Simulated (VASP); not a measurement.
# HoS4 (P-43m) in VASP: notebook, part 2 of 2

VASP 6.6.1.

### 4 Relaxation of cell and atoms, PBE

This run uses another cell than the first one, of 26.01 Å³/atom.

Contents of INCAR:

```
PREC = Accurate
ENCUT = 500
EDIFF = 1E-7
ISMEAR = 0
SIGMA = 0.1
LREAL = False
LASPH = True
NELM = 200
ALGO = Normal
ISIF = 3
LWAVE = False
LCHARG = False
GGA = PE
IBRION = 2
NSW = 90
EDIFFG = -0.04
GGA_COMPAT = False
NELMIN = 4
LMAXMIX = 6
```

Contents of KPOINTS:

```
Automatic mesh
0
Gamma
  4 4 4
```

Contents of POSCAR:

```
HoS4
1.0
    5.0665789600      0.0000000000      0.0000000000
    0.0000000000      5.0665789600      0.0000000000
    0.0000000000      0.0000000000      5.0665789600
Ho S
1 4
Direct
    0.0000000000      0.0000000000      0.0000000000
    0.2500000000      0.2500000000      0.2500000000
    0.7500000000      0.7500000000      0.2500000000
    0.2500000000      0.7500000000      0.7500000000
    0.7500000000      0.2500000000      0.7500000000
```

Run with:

```console
> cat potpaw_PBE.64/Ho_3/POTCAR potpaw_PBE.64/S/POTCAR > POTCAR
> mpirun -np 1 vasp_std > vasp.out
```

Wall time 6.2 min (1 thread of Intel Xeon Platinum 8375C at 2.90GHz (Ice Lake), shared host); peak memory 0.26 GiB.

The run converged. Its results:

```
Free energy                           : -19.9826 eV
Relaxed volume                        : 22.74 Å³/atom
Relaxed cell                          : a = 4.845 Å, b = 4.845 Å, c = 4.845 Å, α = 90.00°, β = 90.00°, γ = 90.00°
Space group after relaxing (to 0.1 Å) : P-43m (No. 215)
Energy gained by relaxing             : 1014.2 meV/atom
Ionic steps                           : 18
Pressure after relaxing               : -0.1 GPa
Band gap on the k mesh                : zero (an odd number of electrons rules out a gap without spin polarisation)
```

The path:
```csv
step,energy change (eV),largest force (eV/Å),pressure (GPa),volume (Å³)
1,0.0000,5.9816,17.27,130.06
2,-2.4368,0.7186,-6.82,190.32
3,-3.3525,0.5950,-2.69,164.26
4,-3.3569,0.6971,-2.35,163.04
5,-3.3571,0.7609,-2.13,162.30
6,-3.5887,0.8751,-2.13,154.33
7,-4.3251,1.2843,-1.20,132.01
8,-4.3259,0.3325,14.13,94.04
9,-4.6742,1.5349,1.58,117.84
10,-4.8265,1.1573,5.82,105.49
11,-4.9064,0.5455,5.63,104.39
12,-4.9140,0.2650,5.65,103.93
13,-4.9847,0.2114,4.03,106.31
14,-5.0699,0.0758,0.38,112.88
15,-5.0708,0.0620,0.05,113.60
16,-5.0708,0.0580,-0.05,113.80
17,-5.0710,0.0444,-0.05,113.78
18,-5.0712,0.0043,-0.06,113.71
```

Final structure:
```yaml
crystal:
  lattice:
    - [4.84464, 0.00000, 0.00000]
    - [0.00000, 4.84464, 0.00000]
    - [0.00000, 0.00000, 4.84464]
  atoms:
    - { symbol: Ho, position: [0.00000, 0.00000, 0.00000] }
    - { symbol: S, position: [0.30891, 0.30891, 0.30891] }
    - { symbol: S, position: [0.69109, 0.69109, 0.30891] }
    - { symbol: S, position: [0.30891, 0.69109, 0.69109] }
    - { symbol: S, position: [0.69109, 0.30891, 0.69109] }
```

Levels at points of the mesh, in eV from the Fermi level:
| k point | band 12 | band 13 | band 14 | band 15 | band 16 | band 17 | band 18 | band 19 | band 20 |
| --- | --- | --- | --- | --- | --- | --- | --- | --- | --- |
| (0.00, 0.00, 0.00) | -2.64 | -2.64 | -0.46 | -0.46 | -0.46 | 0.31 | 0.31 | 0.31 | 3.00 |
| (0.50, 0.00, 0.00) | -3.15 | -2.49 | -2.17 | -1.42 | -0.63 | -0.63 | 0.95 | 0.95 | 3.49 |
| (0.50, 0.50, 0.00) | -2.62 | -1.12 | -0.99 | -0.99 | -0.22 | 0.13 | 0.13 | 0.47 | 3.64 |
| (0.50, 0.50, 0.50) | -1.05 | -1.05 | -0.63 | -0.63 | -0.63 | 0.66 | 0.66 | 0.66 | 3.75 |

Caveat: spin-orbit coupling is left out, which moves the levels of the heavy elements; the 4f electrons are frozen in the core, so they carry no moment and show no levels; an odd number of electrons without spin polarisation forces a metal; a magnetic or distorted state may lie lower; the run has no spin polarisation. Spin polarisation is off, so any magnetic state and its effect on volume and gap are missing.

### 5 Single point, PBE

This run uses another cell than the first one, of 22.59 Å³/atom.

Contents of INCAR:

```
SYSTEM = HoS4
ALGO = Normal ; EDIFF = 1E-6
ENCUT = 500 ; GGA = PE
GGA_COMPAT = .False. ; ISIF = 2
ISMEAR = 0 ; LASPH = .True.
LCHARG = .False. ; LMAXMIX = 6
LREAL = .False. ; LWAVE = .False.
NBANDS = 24 ; NELM = 200
PREC = Accurate ; SIGMA = 0.1
```

Contents of KPOINTS:

```
k-points
0
Gamma
  8 8 8
  0 0 0
```

Contents of POSCAR:

```
HoS4
1.0
    4.8337917804      0.0000000000      0.0000000000
    0.0000000000      4.8337917804      0.0000000000
    0.0000000000      0.0000000000      4.8337917804
Ho S
1 4
Direct
    0.0000000000      0.0000000000      0.0000000000
    0.3088487922      0.3088487922      0.3088487922
    0.6911512078      0.6911512078      0.3088487922
    0.3088487922      0.6911512078      0.6911512078
    0.6911512078      0.3088487922      0.6911512078
```

Potentials or basis: VASP PAW PBE potentials, release 64 (Ho_3, S), 4f in core.

Run with:

```console
> cat potpaw_PBE.64/Ho_3/POTCAR potpaw_PBE.64/S/POTCAR > POTCAR
> mpirun -np 1 vasp_std > vasp.out
```

OUTCAR:

```text
SYSTEM = HoS4
   EDIFF = 1E-6
   ENCUT = 500
   GGA = PE
   ISIF = 2
   ISMEAR = 0
   LASPH = .True.
   LREAL = .False.
   NELM = 200
   PREC = Accurate

 ion  position               nearest neighbor table
   1  0.000  0.000  0.000-   2 2.59   3 2.59   4 2.59   5 2.59
   2  0.309  0.309  0.309-   1 2.59   3 2.61   4 2.61   5 2.61
   3  0.691  0.691  0.309-   1 2.59   2 2.61   4 2.61   5 2.61
   4  0.309  0.691  0.691-   1 2.59   2 2.61   3 2.61   5 2.61
   5  0.691  0.309  0.691-   1 2.59   2 2.61   3 2.61   4 2.61

  LATTYP: Found a simple cubic cell.
 ALAT       =     4.8337917804

  Lattice vectors:

 A1 = (   4.8337917804,   0.0000000000,   0.0000000000)
 A2 = (   0.0000000000,   4.8337917804,   0.0000000000)
 A3 = (   0.0000000000,   0.0000000000,   4.8337917804)

Analysis of symmetry for initial positions (statically):
=====================================================================
 Subroutine PRICEL returns:
 Original cell was already a primitive cell.

 Routine SETGRP: Setting up the symmetry group for a
 simple cubic supercell.

 Subroutine GETGRP returns: Found 24 space group operations
 (whereof 24 operations were pure point group operations)
 out of a pool of 48 trial point group operations.

The static configuration has the point symmetry T_d .

Analysis of symmetry for dynamics (positions and initial velocities):
=====================================================================
 Subroutine PRICEL returns:
 Original cell was already a primitive cell.

 Routine SETGRP: Setting up the symmetry group for a
 simple cubic supercell.

 Subroutine GETGRP returns: Found 24 space group operations
 (whereof 24 operations were pure point group operations)
 out of a pool of 48 trial point group operations.

The dynamic configuration has the point symmetry T_d .

 Subroutine INISYM returns: Found 24 space group operations
 (whereof 24 operations are pure point group operations),
 and found     1 'primitive' translations

----------------------------------------------------------------------------------------

                                     Primitive cell

  volume of cell :     112.9442

  direct lattice vectors                    reciprocal lattice vectors
     4.833791780  0.000000000  0.000000000     0.206876929  0.000000000  0.000000000
     0.000000000  4.833791780  0.000000000     0.000000000  0.206876929  0.000000000
     0.000000000  0.000000000  4.833791780     0.000000000  0.000000000  0.206876929

  length of vectors
     4.833791780  4.833791780  4.833791780     0.206876929  0.206876929  0.206876929

  position of ions in fractional coordinates (direct lattice)
     0.000000000  0.000000000  0.000000000
     0.308848792  0.308848792  0.308848792
     0.691151208  0.691151208  0.308848792
     0.308848792  0.691151208  0.691151208
     0.691151208  0.308848792  0.691151208

  ion indices of the primitive-cell ions
   primitive index   ion index
                 1           1
                 2           2
                 3           3
                 4           4
                 5           5

[... 25 lines left out ...]

 Following reciprocal coordinates:
            Coordinates               Weight
  0.000000  0.000000  0.000000      1.000000
  0.125000  0.000000  0.000000      6.000000
  0.250000  0.000000  0.000000      6.000000
  0.375000  0.000000  0.000000      6.000000
  0.500000  0.000000  0.000000      3.000000
  0.125000  0.125000  0.000000     12.000000
[... 16 lines left out ...]
  0.375000  0.375000  0.125000     24.000000
  0.500000  0.375000  0.125000     24.000000
 [... further k-points ...]
   k-points           NKPTS =     35   k-points in BZ     NKDIM =     35   number of bands    NBANDS=     24
   number of dos      NEDOS =    301   number of ions     NIONS =      5
   total plane-waves  NPLWV =  46656
   dimension x,y,z NGX =    36 NGY =   36 NGZ =   36
   dimension x,y,z NGXF=    72 NGYF=   72 NGZF=   72
   ions per type =               1   4
   NGX,Y,Z   is equivalent  to a cutoff of  12.38, 12.38, 12.38 a.u.
   NGXF,Y,Z  is equivalent  to a cutoff of  24.76, 24.76, 24.76 a.u.
 SYSTEM =  HoS4
   PREC   = accura    normal or accurate (medium, high low for compatibility)
   ISTART =      0    job   : 0-new  1-cont  2-samecut
   ICHARG =      2    charge: 1-file 2-atom 10-const
   ISPIN  =      1    spin polarized calculation?
   LNONCOLLINEAR =      F non collinear calculations
   LSORBIT =      F    spin-orbit coupling
   LASPH  =      T    aspherical Exc in radial PAW
   ENCUT  =  500.0 eV  36.75 Ry    6.06 a.u.   8.81  8.81  8.81*2*pi/ulx,y,z
   NELM   =    200;   NELMIN=  2; NELMDL= -5     # of ELM steps
   EDIFF  = 0.1E-05   stopping-criterion for ELM
   LREAL  =      F    real-space projection
   EDIFFG = 0.1E-04   stopping-criterion for IOM
   NSW    =      0    number of steps for IOM
   IBRION =     -1    ionic relax: 0-MD 1-quasi-New 2-CG
   NFREE  =      0    steps in history (QN), initial steepest desc. (CG)
   ISIF   =      2    stress and relaxation
   ISYM   =      2    0-nonsym 1-usesym 2-fastsym
   POTIM  = 0.5000    time-step for ionic-motion
   TEBEG  =    0.0;   TEEND  =   0.0 temperature during run
   PSTRESS=    0.0 pullay stress
   NELECT =      33.0000    total number of electrons
   NUPDOWN=      -1.0000    fix difference up-down
   EMIN   =  10.00;   EMAX   =-10.00  energy-range for DOS
   EFERMI =   0.00;   METHOD = LEGACY
   ISMEAR =     0;   SIGMA  =   0.10  broadening in eV -4-tet -1-fermi 0-gaus
   EFERMI_NEDOS =   21; number of points for ismear=-14 and -15
   IALGO  =     38    algorithm
   IMIX   =      4    mixing-type and parameters
     AMIX     =   0.40;   BMIX     =  1.00
     AMIX_MAG =   1.60;   BMIX_MAG =  1.00
  volume/ion in A,a.u.               =      22.59       152.44
  Fermi-wavevector in a.u.,A,eV,Ry     =   1.086321  2.052849 16.056147  1.180093
  Thomas-Fermi vector in A             =   2.222455
   LORBIT       =      0    0 simple, 1 ext, 2 COOP (PROOUT), +10 PAW based schemes
   GGA     = PE    functional components
   LHFCALC =     F    Hartree Fock is set to
   AEXX    =    0.0000 exact exchange contribution
   IVDW    =     0    specifies the selected vdW correction
   LEPSILON=     F    determine dielectric tensor
   LRPA    =     F    only Hartree local field effects (RPA)
 non-spin polarized calculation
 Gauss-broadening in eV      SIGMA  =   0.10
  energy-cutoff  :      500.00
  volume of cell :      112.94
 maximum number of plane-waves:      2897
 NGX is ok and might be reduce to    36

 number of electron      32.9999999 magnetization

 Free energy of the ion-electron system (eV)
  ---------------------------------------------------
  ext. energy  EPLUGINS =         0.00000000
  ---------------------------------------------------
  free energy    TOTEN  =       -20.02241939 eV

  energy without entropy =      -20.00064707  energy(sigma->0) =      -20.01153323

 E-fermi :   3.6761     XC(G=0):  -9.6427

 val. band max:        3.6666014751   @ k =   0.3750   0.2500   0.1250
 cond. band min:       3.6861225842   @ k =   0.3750   0.2500   0.0000
 fundamental gap:      0.0195211091
 Fermi energy:         3.6760539616

 k-point     1 :       0.0000    0.0000    0.0000
  band No.  band energies     occupation
      1     -19.9613      2.00000
      2     -19.9613      2.00000
      3     -19.9613      2.00000
      4     -10.9222      2.00000
      5      -7.5953      2.00000
      6      -7.5953      2.00000
[... 637 lines left out ...]
     23       8.4773      0.00000
     24       8.9164      0.00000

 [... further k-points ...]

------------------------ aborting loop because EDIFF is reached ----------------------------------------

  FORCE on cell =-STRESS in cart. coord.  units (eV):
  Direction    XX          YY          ZZ          XY          YZ          ZX
  --------------------------------------------------------------------------------------
  -------------------------------------------------------------------------------------
  Total        0.0312734      0.0312734      0.0312734      0.0000000      0.0000000      0.0000000
  in kB        0.4436307      0.4436307      0.4436307      0.0000000      0.0000000      0.0000000
  external PRESSURE =       0.4436307 kB  Pullay stress =       0.0000000 kB

 VOLUME and BASIS-vectors are now :
 -----------------------------------------------------------------------------
  energy-cutoff  :      500.00
  volume of cell :      112.94
      direct lattice vectors                 reciprocal lattice vectors
     4.833791780  0.000000000  0.000000000     0.206876929  0.000000000  0.000000000
     0.000000000  4.833791780  0.000000000     0.000000000  0.206876929  0.000000000
     0.000000000  0.000000000  4.833791780     0.000000000  0.000000000  0.206876929

 POSITION                                       TOTAL-FORCE (eV/Angst)
 -----------------------------------------------------------------------------------
      0.00000      0.00000      0.00000         0.000000     -0.000000      0.000000
      1.49291      1.49291      1.49291         0.024884      0.024884      0.024884
      3.34088      3.34088      1.49291        -0.024884     -0.024884      0.024884
      1.49291      3.34088      3.34088         0.024884     -0.024884     -0.024884
      3.34088      1.49291      3.34088        -0.024884      0.024884     -0.024884
 -----------------------------------------------------------------------------------
    total drift:                               -0.000000     -0.000000     -0.000000

  FREE ENERGIE OF THE ION-ELECTRON SYSTEM (eV)
  ---------------------------------------------------
  free  energy   TOTEN  =       -20.0224193910 eV

  energy  without entropy=      -20.0006470700  energy(sigma->0) =      -20.01153323
```

It took 71 s on 1 thread of Intel Xeon Platinum 8375C at 2.90GHz (Ice Lake), shared host; peak memory 0.25 GiB.

Results:

```
Free energy            : -20.0224 eV
Pressure               : 0.0 GPa
Largest force          : 0.043 eV/Å
Band gap on the k mesh : zero (an odd number of electrons rules out a gap without spin polarisation)
```

Forces on the atoms (eV/Å):
```
Ho   0.000  0.000  0.000
S    0.025  0.025  0.025
S   -0.025 -0.025  0.025
S    0.025 -0.025 -0.025
S   -0.025  0.025 -0.025
```

Caveat: spin-orbit coupling is left out, which moves the levels of the heavy elements; the 4f electrons are frozen in the core, so they carry no moment and show no levels; an odd number of electrons without spin polarisation forces a metal; a magnetic or distorted state may lie lower; the run has no spin polarisation. With open d or f shells a metallic result of PBE can be an artefact of self-interaction; +U or a hybrid may open a gap.

### 6 Overview

| task | cell | k mesh | gap on the mesh (eV) | pressure (GPa) |
| --- | --- | --- | --- | --- |
| single point | a = 4.846 Å, 5 atoms, atomic positions A | 4 × 4 × 4 | none | -0.1 |
| single point | a = 5.067 Å, 5 atoms, atomic positions B | 4 × 4 × 4 | none | 17.3 |
| relaxation of cell and atoms | relaxed from a = 5.067 Å, 5 atoms, atomic positions B | 4 × 4 × 4 | none | -0.1 |
| single point | a = 4.834 Å, 5 atoms, atomic positions A | 8 × 8 × 8 | none | 0.0 |

Alike in all rows: level PBE; potentials or basis VASP PAW PBE potentials, release 64 (Ho_3, S), 4f in core; no spin polarisation; cutoff (eV) 500; smearing gaussian 0.1 eV.

Caveats: spin-orbit coupling is left out, which moves the levels of the heavy elements; the 4f electrons are frozen in the core, so they carry no moment and show no levels; an odd number of electrons without spin polarisation forces a metal; a magnetic or distorted state may lie lower; the run has no spin polarisation; the cell stands under pressure (at least some runs).

Absolute energies hang on the potentials; compare differences alone.

The gap in the log of VASP goes by the Fermi energy; the results here count the filled bands.